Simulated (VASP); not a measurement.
# Mg2Ga2O3 (R-3m) in VASP: further runs

The runs below take Mg2Ga2O3 through single point, with PBE.

Everything below comes from runs of VASP 6.6.1. Logs are shortened: lines on timing, memory, paths and dates and some standing lists are left out, and cuts for length are marked.

## 1. The cell of the first run

Symmetry: R-3m, No. 166, trigonal system. Conventional cell: a = 5.548 Å, b = 5.548 Å, c = 10.811 Å, α = 90.00°, β = 90.00°, γ = 120.00°. Mg (site symmetry -3m) has 8 Ga at 2.52 to 3.38 Å and 6 O at 2.77 Å within 3.4 Å. Mg (site symmetry -3m) has 6 O at 2.41 Å and 8 Ga at 2.88 to 3.28 Å within 3.3 Å. Within 2.6 Å of Ga (site symmetry 3m) lie 3 O at 1.93 Å and 1 Mg at 2.52 Å. O (site symmetry 2/m) has 2 Ga at 1.93 Å and 2 Mg at 2.41 Å within 2.6 Å.

The cell was generated, and may not be a known phase.

## 2. Single point, PBE

The input, INCAR:

```
  PREC = Accurate
  ENCUT = 600
  EDIFF = 1E-6
  ISMEAR = 0
  SIGMA = 0.15
  LREAL = F
  LASPH = T
  NELM = 120
  ALGO = Normal
  ISIF = 2
  LWAVE = F
  LCHARG = T
  GGA = PE
  LELF = T
  LVHAR = T
  NBANDS = 33
  GGA_COMPAT = F
```

The input, KPOINTS:

```
regular mesh
0
Gamma
  3 3 3
```

The input, POSCAR:

```
Mg2Ga2O3
1.0
    2.7741260794      1.6016424368      3.6036596341
   -2.7741260794      1.6016424368      3.6036596341
    0.0000000000     -3.2032848792      3.6036596316
Mg Ga O
2 2 3
Direct
    0.0000000000      0.0000000000      0.0000000000
    0.5000000000      0.5000000000      0.5000000000
    0.7666204812      0.7666204812      0.7666204812
    0.2333795188      0.2333795188      0.2333795188
    0.5000000000      0.5000000000      0.0000000000
    0.0000000000      0.5000000000      0.5000000000
    0.5000000000      0.0000000000      0.5000000000
```

Potentials or basis: VASP PAW PBE potentials, release 64 (Mg, Ga_d, O).

The run is started by

```sh
cat potpaw_PBE.64/Mg/POTCAR potpaw_PBE.64/Ga_d/POTCAR potpaw_PBE.64/O/POTCAR > POTCAR
mpirun -np 1 vasp_std > vasp.out
```

OUTCAR:

```text
PREC = Accurate
   ENCUT = 600
   EDIFF = 1E-6
   ISMEAR = 0
   LREAL = F
   LASPH = T
   NELM = 120
   ISIF = 2
   GGA = PE

 ion  position               nearest neighbor table
   1  0.000  0.000  0.000-   3 2.52   4 2.52   6 2.77   7 2.77   6 2.77   7 2.77   5 2.77   5 2.77

   2  0.500  0.500  0.500-   5 2.41   5 2.41   7 2.41   6 2.41   7 2.41   6 2.41   3 2.88   4 2.88
                             3 3.28   4 3.28   3 3.28   4 3.28   3 3.28   4 3.28
   3  0.767  0.767  0.767-   5 1.93   6 1.93   7 1.93   1 2.52   2 2.88   2 3.28   2 3.28   2 3.28

   4  0.233  0.233  0.233-   5 1.93   6 1.93   7 1.93   1 2.52   2 2.88   2 3.28   2 3.28   2 3.28

   5  0.500  0.500  0.000-   3 1.93   4 1.93   2 2.41   2 2.41   1 2.77   1 2.77
   6  0.000  0.500  0.500-   3 1.93   4 1.93   2 2.41   2 2.41   1 2.77   1 2.77
   7  0.500  0.000  0.500-   3 1.93   4 1.93   2 2.41   2 2.41   1 2.77   1 2.77

  LATTYP: Found a trigonal (rhomboedric) cell.
 ALAT       =     4.8215554293
 COS(alpha) =     0.3379236751

  Lattice vectors:

 A1 = (   2.7741260794,   1.6016424368,   3.6036596341)
 A2 = (  -2.7741260794,   1.6016424368,   3.6036596341)
 A3 = (   0.0000000000,  -3.2032848792,   3.6036596316)

Analysis of symmetry for initial positions (statically):
=====================================================================
 Subroutine PRICEL returns:
 Original cell was already a primitive cell.

 Routine SETGRP: Setting up the symmetry group for a
 trigonal (rhombohedral) supercell.

 Subroutine GETGRP returns: Found 12 space group operations
 (whereof 12 operations were pure point group operations)
 out of a pool of 12 trial point group operations.

The static configuration has the point symmetry D_3d.

Analysis of symmetry for dynamics (positions and initial velocities):
=====================================================================
 Subroutine PRICEL returns:
 Original cell was already a primitive cell.

 Routine SETGRP: Setting up the symmetry group for a
 trigonal (rhombohedral) supercell.

 Subroutine GETGRP returns: Found 12 space group operations
 (whereof 12 operations were pure point group operations)
 out of a pool of 12 trial point group operations.

The dynamic configuration has the point symmetry D_3d.

 Subroutine INISYM returns: Found 12 space group operations
 (whereof 12 operations are pure point group operations),
 and found     1 'primitive' translations

----------------------------------------------------------------------------------------

                                     Primitive cell

  volume of cell :      96.0698

  direct lattice vectors                    reciprocal lattice vectors
     2.774126079  1.601642437  3.603659634     0.180236942  0.104059847  0.092498562
    -2.774126079  1.601642437  3.603659634    -0.180236942  0.104059847  0.092498562
     0.000000000 -3.203284879  3.603659632     0.000000000 -0.208119693  0.092498562

  length of vectors
     4.821555429  4.821555429  4.821555429     0.227749403  0.227749403  0.227749403

  position of ions in fractional coordinates (direct lattice)
     0.000000000  0.000000000  0.000000000
     0.500000000  0.500000000  0.500000000
     0.766620481  0.766620481  0.766620481
     0.233379519  0.233379519  0.233379519
     0.500000000  0.500000000  0.000000000
     1.000000000  0.500000000  0.500000000
     0.500000000  1.000000000  0.500000000

  ion indices of the primitive-cell ions
   primitive index   ion index
                 1           1
                 2           2
                 3           3
                 4           4
                 5           5
                 6           6
                 7           7

----------------------------------------------------------------------------------------

 KPOINTS: regular mesh

Automatic generation of k-mesh.
 Grid dimensions read from file:
 generate k-points for:    3    3    3

 Generating k-lattice:

  Cartesian coordinates                     Fractional coordinates (reciprocal lattice)
     0.060078981  0.034686616  0.030832854     0.333333333 -0.000000000 -0.000000000
    -0.060078981  0.034686616  0.030832854    -0.000000000  0.333333333 -0.000000000
     0.000000000 -0.069373231  0.030832854     0.000000000  0.000000000  0.333333333

  Length of vectors
     0.075916468  0.075916468  0.075916468

  Shift w.r.t. Gamma in fractional coordinates (k-lattice)
     0.000000000  0.000000000  0.000000000

 Subroutine IBZKPT returns following result:
 ===========================================

 Found      6 irreducible k-points:

 Following reciprocal coordinates:
            Coordinates               Weight
  0.000000  0.000000  0.000000      1.000000
  0.333333  0.000000 -0.000000      6.000000
  0.333333  0.333333 -0.000000      6.000000
 -0.333333  0.333333  0.000000      6.000000
  0.333333  0.333333  0.333333      2.000000
 -0.333333  0.333333  0.333333      6.000000
   k-points           NKPTS =      6   k-points in BZ     NKDIM =      6   number of bands    NBANDS=     33
   number of dos      NEDOS =    301   number of ions     NIONS =      7
   total plane-waves  NPLWV =  64000
   dimension x,y,z NGX =    40 NGY =   40 NGZ =   40
   dimension x,y,z NGXF=    80 NGYF=   80 NGZF=   80
   ions per type =               2   2   3
   NGX,Y,Z   is equivalent  to a cutoff of  13.79, 13.79, 13.79 a.u.
   NGXF,Y,Z  is equivalent  to a cutoff of  27.58, 27.58, 27.58 a.u.
 SYSTEM =  unknown system
   PREC   = accura    normal or accurate (medium, high low for compatibility)
   ISTART =      0    job   : 0-new  1-cont  2-samecut
   ICHARG =      2    charge: 1-file 2-atom 10-const
   ISPIN  =      1    spin polarized calculation?
   LNONCOLLINEAR =      F non collinear calculations
   LSORBIT =      F    spin-orbit coupling
   LASPH  =      T    aspherical Exc in radial PAW
   ENCUT  =  600.0 eV  44.10 Ry    6.64 a.u.   9.63  9.63  9.63*2*pi/ulx,y,z
   NELM   =    120;   NELMIN=  2; NELMDL= -5     # of ELM steps
   EDIFF  = 0.1E-05   stopping-criterion for ELM
   LREAL  =      F    real-space projection
   EDIFFG = 0.1E-04   stopping-criterion for IOM
   NSW    =      0    number of steps for IOM
   IBRION =     -1    ionic relax: 0-MD 1-quasi-New 2-CG
   NFREE  =      0    steps in history (QN), initial steepest desc. (CG)
   ISIF   =      2    stress and relaxation
   ISYM   =      2    0-nonsym 1-usesym 2-fastsym
   POTIM  = 0.5000    time-step for ionic-motion
   TEBEG  =    0.0;   TEEND  =   0.0 temperature during run
   PSTRESS=    0.0 pullay stress
   NELECT =      48.0000    total number of electrons
   NUPDOWN=      -1.0000    fix difference up-down
   EMIN   =  10.00;   EMAX   =-10.00  energy-range for DOS
   EFERMI =   0.00;   METHOD = LEGACY
   ISMEAR =     0;   SIGMA  =   0.15  broadening in eV -4-tet -1-fermi 0-gaus
   EFERMI_NEDOS =   21; number of points for ismear=-14 and -15
   IALGO  =     38    algorithm
   IMIX   =      4    mixing-type and parameters
     AMIX     =   0.40;   BMIX     =  1.00
     AMIX_MAG =   1.60;   BMIX_MAG =  1.00
  volume/ion in A,a.u.               =      13.72        92.62
  Fermi-wavevector in a.u.,A,eV,Ry     =   1.299051  2.454851 22.960299  1.687534
  Thomas-Fermi vector in A             =   2.430340
   LORBIT       =      0    0 simple, 1 ext, 2 COOP (PROOUT), +10 PAW based schemes
   GGA     = PE    functional components
   LHFCALC =     F    Hartree Fock is set to
   AEXX    =    0.0000 exact exchange contribution
   IVDW    =     0    specifies the selected vdW correction
   LEPSILON=     F    determine dielectric tensor
   LRPA    =     F    only Hartree local field effects (RPA)
 non-spin polarized calculation
 Gauss-broadening in eV      SIGMA  =   0.15
  energy-cutoff  :      600.00
  volume of cell :       96.07
 maximum number of plane-waves:      3249
 NGX is ok and might be reduce to    40

 number of electron      48.0000017 magnetization

 Free energy of the ion-electron system (eV)
  ---------------------------------------------------
  ext. energy  EPLUGINS =         0.00000000
  ---------------------------------------------------
  free energy    TOTEN  =       -33.64468670 eV

  energy without entropy =      -33.64468670  energy(sigma->0) =      -33.64468670

 E-fermi :   5.1614     XC(G=0): -10.2403

 val. band max:        4.4768585989   @ k =   0.0000   0.0000   0.0000
 cond. band min:       6.0844704326   @ k =   0.0000   0.0000   0.0000
 fundamental gap:      1.6076118338
 Fermi energy:         5.1613504094

 k-point     1 :       0.0000    0.0000    0.0000
  band No.  band energies     occupation
      1     -15.0566      2.00000
      2     -14.0944      2.00000
      3     -14.0944      2.00000
      4      -9.9739      2.00000
      5      -9.9739      2.00000
      6      -9.8331      2.00000
[... 25 lines left out ...]
     32      13.0773      0.00000
     33      13.4175      0.00000

 k-point     2 :       0.3333    0.0000   -0.0000
  band No.  band energies     occupation
      1     -14.8491      2.00000
      2     -14.3000      2.00000
      3     -14.1015      2.00000
      4     -10.0005      2.00000
      5      -9.9116      2.00000
      6      -9.8117      2.00000
[... 25 lines left out ...]
     32      11.9934      0.00000
     33      12.4245      0.00000

 k-point     3 :       0.3333    0.3333   -0.0000
  band No.  band energies     occupation
      1     -14.8150      2.00000
      2     -14.2942      2.00000
      3     -14.1199      2.00000
      4      -9.9732      2.00000
      5      -9.9102      2.00000
      6      -9.8295      2.00000
[... 25 lines left out ...]
     32      12.0797      0.00000
     33      12.9445      0.00000

 k-point     4 :      -0.3333    0.3333    0.0000
  band No.  band energies     occupation
      1     -14.5841      2.00000
      2     -14.5371      2.00000
      3     -14.1209      2.00000
      4      -9.9921      2.00000
      5      -9.8155      2.00000
      6      -9.8056      2.00000
[... 25 lines left out ...]
     32      12.9342      0.00000
     33      13.3524      0.00000

 k-point     5 :       0.3333    0.3333    0.3333
  band No.  band energies     occupation
      1     -14.9459      2.00000
      2     -14.1184      2.00000
      3     -14.1184      2.00000
      4      -9.9994      2.00000
      5      -9.9994      2.00000
      6      -9.8075      2.00000
[... 25 lines left out ...]
     32      12.8132      0.00000
     33      12.8132      0.00000

 k-point     6 :      -0.3333    0.3333    0.3333
  band No.  band energies     occupation
      1     -14.7569      2.00000
      2     -14.3280      2.00000
      3     -14.1226      2.00000
      4     -10.0000      2.00000
      5      -9.8885      2.00000
      6      -9.8069      2.00000
[... 25 lines left out ...]
     32      12.4702      0.00000
     33      12.8294      0.00000

------------------------ aborting loop because EDIFF is reached ----------------------------------------

  FORCE on cell =-STRESS in cart. coord.  units (eV):
  Direction    XX          YY          ZZ          XY          YZ          ZX
  --------------------------------------------------------------------------------------
  -------------------------------------------------------------------------------------
  Total       -0.0048681     -0.0048681      0.0119948      0.0000000     -0.0000000      0.0000000
  in kB       -0.0811868     -0.0811868      0.2000398      0.0000000     -0.0000000      0.0000000
  external PRESSURE =       0.0125554 kB  Pullay stress =       0.0000000 kB

 VOLUME and BASIS-vectors are now :
 -----------------------------------------------------------------------------
  energy-cutoff  :      600.00
  volume of cell :       96.07
      direct lattice vectors                 reciprocal lattice vectors
     2.774126079  1.601642437  3.603659634     0.180236942  0.104059847  0.092498562
    -2.774126079  1.601642437  3.603659634    -0.180236942  0.104059847  0.092498562
     0.000000000 -3.203284879  3.603659632     0.000000000 -0.208119693  0.092498562

 POSITION                                       TOTAL-FORCE (eV/Angst)
 -----------------------------------------------------------------------------------
      0.00000      0.00000      0.00000         0.000000      0.000000      0.000000
      0.00000     -0.00000      5.40549         0.000000     -0.000000      0.000000
      0.00000     -0.00000      8.28792         0.000000     -0.000000      0.072184
      0.00000     -0.00000      2.52306         0.000000      0.000000     -0.072184
      0.00000      1.60164      3.60366        -0.000000      0.000000      0.000000
     -1.38706     -0.80082      3.60366        -0.000000     -0.000000      0.000000
      1.38706     -0.80082      3.60366        -0.000000     -0.000000      0.000000
 -----------------------------------------------------------------------------------
    total drift:                               -0.000000      0.000000     -0.000000

  FREE ENERGIE OF THE ION-ELECTRON SYSTEM (eV)
  ---------------------------------------------------
  free  energy   TOTEN  =       -33.6446866977 eV

  energy  without entropy=      -33.6446866977  energy(sigma->0) =      -33.64468670
```

It took 43 s on 1 thread of Intel Xeon 8481C, shared host; peak memory 0.25 GiB.

What came out:

* Free energy: -33.6447 eV
* Pressure: 0.0 GPa
* Largest force: 0.072 eV/Å
* Band gap on the k mesh: 1.61 eV

Forces in eV/Å, atoms in the order of the input:
```
Mg   0.000  0.000  0.000
Mg   0.000  0.000  0.000
Ga   0.000  0.000  0.072
Ga   0.000  0.000 -0.072
O    0.000  0.000  0.000
O    0.000  0.000  0.000
O    0.000  0.000  0.000
```

Levels at points of the mesh, in eV from the valence-band top:
```csv
k point,band 21,band 22,band 23,band 24,band 25,band 26,band 27,band 28
"(0.00, 0.00, 0.00)",-2.47,-2.47,-2.22,0.00,1.61,1.61,2.47,3.61
```

Caveat: the k points lie up to 0.48 Å⁻¹ apart. A k mesh can miss the band edges.

(Part 1 of 2 ends here.)

The gap in the log of VASP goes by the Fermi energy; the results here count the filled bands.